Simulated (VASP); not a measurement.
# AgCl in VASP: further runs

The runs below take AgCl through single point, with PBEsol.

Everything below comes from runs of VASP 6.6.1. Logs are shortened: lines on timing, memory, paths and dates and some standing lists are left out, and cuts for length are marked.

## 1. The cell of the first run

Symmetry: P2_1/m, No. 11, monoclinic system. The conventional cell has a = 3.777 Å, b = 3.837 Å, c = 5.461 Å, α = 90.00°, β = 96.73°, γ = 90.00°. Ag (site symmetry m) has 6 Cl at 2.52 to 2.94 Å within 3.3 Å. Cl (site symmetry m) has 6 Ag at 2.52 to 2.94 Å within 3.3 Å.

## 2. Single point, PBEsol (strained)

The input, INCAR:

```
SYSTEM = AgCl
  ALGO = Normal
  EDIFF = 1E-6
  ENCUT = 520
  GGA = PS
  ISIF = 2
  ISMEAR = 0
  LASPH = .True.
  LCHARG = .True.
  LELF = .True.
  LREAL = .False.
  LVHAR = .True.
  LWAVE = .False.
  NBANDS = 26
  NELM = 100
  PREC = Accurate
  SIGMA = 0.02
```

The input, KPOINTS:

```
k-points
0
Gamma
  8 8 6
  0 0 0
```

The input, POSCAR:

```
AgCl
1.0
    3.7769900286      0.0000000000     -0.0392687900
    0.0000000000      3.8366403362      0.0000000000
   -0.5839180036      0.0000000000      5.4292999752
Ag Cl
2 2
Direct
    0.2660312080      0.2500000000      0.2154478289
    0.7339687920      0.7500000000      0.7845521711
    0.6973609095      0.7500000000      0.2861561023
    0.3026390905      0.2500000000      0.7138438977
```

Potentials or basis: VASP PAW PBE potentials, release 64 (Ag, Cl).

Launch:

```console
$ cat potpaw_PBE.64/Ag/POTCAR potpaw_PBE.64/Cl/POTCAR > POTCAR
$ mpirun -np 1 vasp_std > vasp.out
```

OUTCAR:

```text
SYSTEM = AgCl
   EDIFF = 1E-6
   ENCUT = 520
   GGA = PS
   ISIF = 2
   ISMEAR = 0
   LASPH = .True.
   LREAL = .False.
   NELM = 100
   PREC = Accurate

 ion  position               nearest neighbor table
   1  0.266  0.250  0.215-   3 2.52   3 2.52   4 2.71   4 2.76   3 2.94   3 2.94   2 3.49   2 3.49

   2  0.734  0.750  0.785-   4 2.52   4 2.52   3 2.71   3 2.76   4 2.94   4 2.94   1 3.49   1 3.49

   3  0.697  0.750  0.286-   1 2.52   1 2.52   2 2.71   2 2.76   1 2.94   1 2.94
   4  0.303  0.250  0.714-   2 2.52   2 2.52   1 2.71   1 2.76   2 2.94   2 2.94

  LATTYP: Found a simple monoclinic cell.
 ALAT       =     3.7771941589
 B/A-ratio  =     1.0157381842
 C/A-ratio  =     1.4456788518
 COS(beta)  =    -0.1172636454

  Lattice vectors:

 A1 = (   3.7769900286,   0.0000000000,  -0.0392687900)
 A2 = (   0.0000000000,   3.8366403362,   0.0000000000)
 A3 = (  -0.5839180036,   0.0000000000,   5.4292999752)

Analysis of symmetry for initial positions (statically):
=====================================================================
 Subroutine PRICEL returns:
 Original cell was already a primitive cell.

 Routine SETGRP: Setting up the symmetry group for a
 simple monoclinic supercell.

 Subroutine GETGRP returns: Found  4 space group operations
 (whereof  2 operations were pure point group operations)
 out of a pool of  4 trial point group operations.

The static configuration has the point symmetry S_2 .
 The point group associated with its full space group is C_2h.

Analysis of symmetry for dynamics (positions and initial velocities):
=====================================================================
 Subroutine PRICEL returns:
 Original cell was already a primitive cell.

 Routine SETGRP: Setting up the symmetry group for a
 simple monoclinic supercell.

 Subroutine GETGRP returns: Found  4 space group operations
 (whereof  2 operations were pure point group operations)
 out of a pool of  4 trial point group operations.

The dynamic configuration has the point symmetry S_2 .
 The point group associated with its full space group is C_2h.

 Subroutine INISYM returns: Found  4 space group operations
 (whereof  2 operations are pure point group operations),
 and found     1 'primitive' translations

----------------------------------------------------------------------------------------

                                     Primitive cell

  volume of cell :      78.5878

  direct lattice vectors                    reciprocal lattice vectors
     3.776990029  0.000000000 -0.039268790     0.265057471  0.000000000  0.028506774
     0.000000000  3.836640336  0.000000000     0.000000000  0.260644708  0.000000000
    -0.583918004  0.000000000  5.429299975     0.001917095  0.000000000  0.184391990

  length of vectors
     3.777194159  3.836640336  5.460609715     0.266586007  0.260644708  0.184401956

  position of ions in fractional coordinates (direct lattice)
     0.266031208  0.250000000  0.215447829
     0.733968792  0.750000000  0.784552171
     0.697360909  0.750000000  0.286156102
     0.302639091  0.250000000  0.713843898

  ion indices of the primitive-cell ions
   primitive index   ion index
                 1           1
                 2           2
                 3           3
                 4           4

----------------------------------------------------------------------------------------

 KPOINTS: k-points

Automatic generation of k-mesh.
 Grid dimensions read from file:
 generate k-points for:    8    8    6

 Generating k-lattice:

  Cartesian coordinates                     Fractional coordinates (reciprocal lattice)
     0.033132184  0.000000000  0.003563347     0.125000000  0.000000000 -0.000000000
     0.000000000  0.032580588  0.000000000     0.000000000  0.125000000  0.000000000
     0.000319516  0.000000000  0.030731998    -0.000000000  0.000000000  0.166666667

  Length of vectors
     0.033323251  0.032580588  0.030733659

  Shift w.r.t. Gamma in fractional coordinates (k-lattice)
     0.000000000  0.000000000  0.000000000

 Subroutine IBZKPT returns following result:
 ===========================================

 Found    130 irreducible k-points:

 Following reciprocal coordinates:
            Coordinates               Weight
  0.000000  0.000000  0.000000      1.000000
  0.125000  0.000000  0.000000      2.000000
  0.250000  0.000000  0.000000      2.000000
  0.375000  0.000000  0.000000      2.000000
  0.500000  0.000000  0.000000      1.000000
  0.000000  0.125000  0.000000      2.000000
[... 16 lines left out ...]
  0.250000  0.500000  0.000000      2.000000
  0.375000  0.500000  0.000000      2.000000
 [... further k-points ...]
   k-points           NKPTS =    130   k-points in BZ     NKDIM =    130   number of bands    NBANDS=     26
   number of dos      NEDOS =    301   number of ions     NIONS =      4
   total plane-waves  NPLWV =  35280
   dimension x,y,z NGX =    28 NGY =   30 NGZ =   42
   dimension x,y,z NGXF=    56 NGYF=   60 NGZF=   84
   ions per type =               2   2
   NGX,Y,Z   is equivalent  to a cutoff of  12.32, 13.00, 12.79 a.u.
   NGXF,Y,Z  is equivalent  to a cutoff of  24.65, 26.00, 25.57 a.u.
 SYSTEM =  AgCl
   PREC   = accura    normal or accurate (medium, high low for compatibility)
   ISTART =      0    job   : 0-new  1-cont  2-samecut
   ICHARG =      2    charge: 1-file 2-atom 10-const
   ISPIN  =      1    spin polarized calculation?
   LNONCOLLINEAR =      F non collinear calculations
   LSORBIT =      F    spin-orbit coupling
   LASPH  =      T    aspherical Exc in radial PAW
   ENCUT  =  520.0 eV  38.22 Ry    6.18 a.u.   7.02  7.13 10.15*2*pi/ulx,y,z
   NELM   =    100;   NELMIN=  2; NELMDL= -5     # of ELM steps
   EDIFF  = 0.1E-05   stopping-criterion for ELM
   LREAL  =      F    real-space projection
   EDIFFG = 0.1E-04   stopping-criterion for IOM
   NSW    =      0    number of steps for IOM
   IBRION =     -1    ionic relax: 0-MD 1-quasi-New 2-CG
   NFREE  =      0    steps in history (QN), initial steepest desc. (CG)
   ISIF   =      2    stress and relaxation
   ISYM   =      2    0-nonsym 1-usesym 2-fastsym
   POTIM  = 0.5000    time-step for ionic-motion
   TEBEG  =    0.0;   TEEND  =   0.0 temperature during run
   PSTRESS=    0.0 pullay stress
   NELECT =      36.0000    total number of electrons
   NUPDOWN=      -1.0000    fix difference up-down
   EMIN   =  10.00;   EMAX   =-10.00  energy-range for DOS
   EFERMI =   0.00;   METHOD = LEGACY
   ISMEAR =     0;   SIGMA  =   0.02  broadening in eV -4-tet -1-fermi 0-gaus
   EFERMI_NEDOS =   21; number of points for ismear=-14 and -15
   IALGO  =     38    algorithm
   IMIX   =      4    mixing-type and parameters
     AMIX     =   0.40;   BMIX     =  1.00
     AMIX_MAG =   1.60;   BMIX_MAG =  1.00
  volume/ion in A,a.u.               =      19.65       132.58
  Fermi-wavevector in a.u.,A,eV,Ry     =   1.261994  2.384823 21.669039  1.592629
  Thomas-Fermi vector in A             =   2.395425
   LORBIT       =      0    0 simple, 1 ext, 2 COOP (PROOUT), +10 PAW based schemes
   GGA     = PS    functional components
   LHFCALC =     F    Hartree Fock is set to
   AEXX    =    0.0000 exact exchange contribution
   IVDW    =     0    specifies the selected vdW correction
   LEPSILON=     F    determine dielectric tensor
   LRPA    =     F    only Hartree local field effects (RPA)
 non-spin polarized calculation
 Gauss-broadening in eV      SIGMA  =   0.02
  energy-cutoff  :      520.00
  volume of cell :       78.59
 maximum number of plane-waves:      2136
   NGX = 15   NGY = 15   NGZ = 21

 number of electron      35.9999996 magnetization

 Free energy of the ion-electron system (eV)
  ---------------------------------------------------
  ext. energy  EPLUGINS =         0.00000000
  ---------------------------------------------------
  free energy    TOTEN  =       -11.84669386 eV

  energy without entropy =      -11.84669386  energy(sigma->0) =      -11.84669386

 E-fermi :   4.8593     XC(G=0): -10.6505

 val. band max:        4.7518358838   @ k =   0.5000   0.0000   0.5000
 cond. band min:       5.2897223240   @ k =   0.0000   0.0000   0.0000
 fundamental gap:      0.5378864402
 Fermi energy:         4.8592672920

 k-point     1 :       0.0000    0.0000    0.0000
  band No.  band energies     occupation
      1     -10.9445      2.00000
      2     -10.2596      2.00000
      3      -0.3864      2.00000
      4       0.4587      2.00000
      5       0.8132      2.00000
      6       0.9340      2.00000
[... 18 lines left out ...]
     25      15.9815      0.00000
     26      16.1803      0.00000

 k-point     2 :       0.1250    0.0000    0.0000
  band No.  band energies     occupation
      1     -10.8926      2.00000
      2     -10.2488      2.00000
      3      -0.3335      2.00000
      4       0.3511      2.00000
      5       0.4185      2.00000
      6       0.8177      2.00000
[... 18 lines left out ...]
     25      15.3633      0.00000
     26      16.0852      0.00000

 k-point     3 :       0.2500    0.0000    0.0000
  band No.  band energies     occupation
      1     -10.7546      2.00000
      2     -10.2319      2.00000
      3      -0.2040      2.00000
      4      -0.1848      2.00000
      5       0.1280      2.00000
      6       0.2598      2.00000
[... 18 lines left out ...]
     25      14.2674      0.00000
     26      14.8758      0.00000

 k-point     4 :       0.3750    0.0000    0.0000
  band No.  band energies     occupation
      1     -10.5841      2.00000
      2     -10.2421      2.00000
      3      -0.6854      2.00000
      4      -0.3004      2.00000
      5      -0.0539      2.00000
      6       0.0051      2.00000
[... 18 lines left out ...]
     25      13.8671      0.00000
     26      14.1425      0.00000
[... 496 lines left out ...]
      1     -10.3870      2.00000
      2     -10.3870      2.00000
      3      -0.6024      2.00000
      4      -0.6024      2.00000
      5       0.3210      2.00000
      6       0.3210      2.00000
[... 18 lines left out ...]
     25      14.3928      0.00000
     26      14.3928      0.00000

 k-point    23 :       0.2500    0.5000    0.0000
  band No.  band energies     occupation
      1     -10.3553      2.00000
      2     -10.3553      2.00000
      3      -0.4737      2.00000
      4      -0.4737      2.00000
      5       0.4392      2.00000
      6       0.4392      2.00000
[... 18 lines left out ...]
     25      14.7271      0.00000
     26      14.7271      0.00000

 k-point    24 :       0.3750    0.5000    0.0000
  band No.  band energies     occupation
      1     -10.3232      2.00000
      2     -10.3232      2.00000
      3      -0.3726      2.00000
      4      -0.3726      2.00000
      5       0.6743      2.00000
      6       0.6743      2.00000
[... 18 lines left out ...]
     25      14.8418      0.00000
     26      14.8418      0.00000

 [... further k-points ...]

------------------------ aborting loop because EDIFF is reached ----------------------------------------

  FORCE on cell =-STRESS in cart. coord.  units (eV):
  Direction    XX          YY          ZZ          XY          YZ          ZX
  --------------------------------------------------------------------------------------
  -------------------------------------------------------------------------------------
  Total        1.2001304      2.4086577      0.6351991      0.0000000      0.0000000      0.2529396
  in kB       24.4671923     49.1055736     12.9498753      0.0000000      0.0000000      5.1567080
  external PRESSURE =      28.8408804 kB  Pullay stress =       0.0000000 kB

 VOLUME and BASIS-vectors are now :
 -----------------------------------------------------------------------------
  energy-cutoff  :      520.00
  volume of cell :       78.59
      direct lattice vectors                 reciprocal lattice vectors
     3.776990029  0.000000000 -0.039268790     0.265057471  0.000000000  0.028506774
     0.000000000  3.836640336  0.000000000     0.000000000  0.260644708  0.000000000
    -0.583918004  0.000000000  5.429299975     0.001917095  0.000000000  0.184391990

 POSITION                                       TOTAL-FORCE (eV/Angst)
 -----------------------------------------------------------------------------------
      0.87899      0.95916      1.15928        -0.627824     -0.000000     -0.188546
      2.31408      2.87748      4.23075         0.627824      0.000000      0.188546
      2.46683      2.87748      1.52624         0.710064      0.000000     -0.345148
      0.72624      0.95916      3.86379        -0.710064     -0.000000      0.345148
 -----------------------------------------------------------------------------------
    total drift:                                0.000000     -0.000000     -0.000000

  FREE ENERGIE OF THE ION-ELECTRON SYSTEM (eV)
  ---------------------------------------------------
  free  energy   TOTEN  =       -11.8466938574 eV

  energy  without entropy=      -11.8466938574  energy(sigma->0) =      -11.84669386
```

Wall time 92 s (1 thread of Intel Xeon 6975P-C (Granite Rapids), shared host); peak memory 0.33 GiB.

Results:

- Free energy: -11.8467 eV
- Pressure: 2.9 GPa
- Largest force: 0.790 eV/Å
- Band gap on the k mesh: 0.54 eV (least direct gap 1.91 eV)

Forces on the atoms (eV/Å):
```
Ag  -0.628  0.000 -0.189
Ag   0.628  0.000  0.189
Cl   0.710  0.000 -0.345
Cl  -0.710  0.000  0.345
```

Caveat: the cell differs from its parent crystal (strained); semilocal functionals underestimate gaps, and a narrow one can read as zero; the PAW data sets were made with another functional, which shifts forces and pressure a little.

(Part 1 of 2 ends here.)
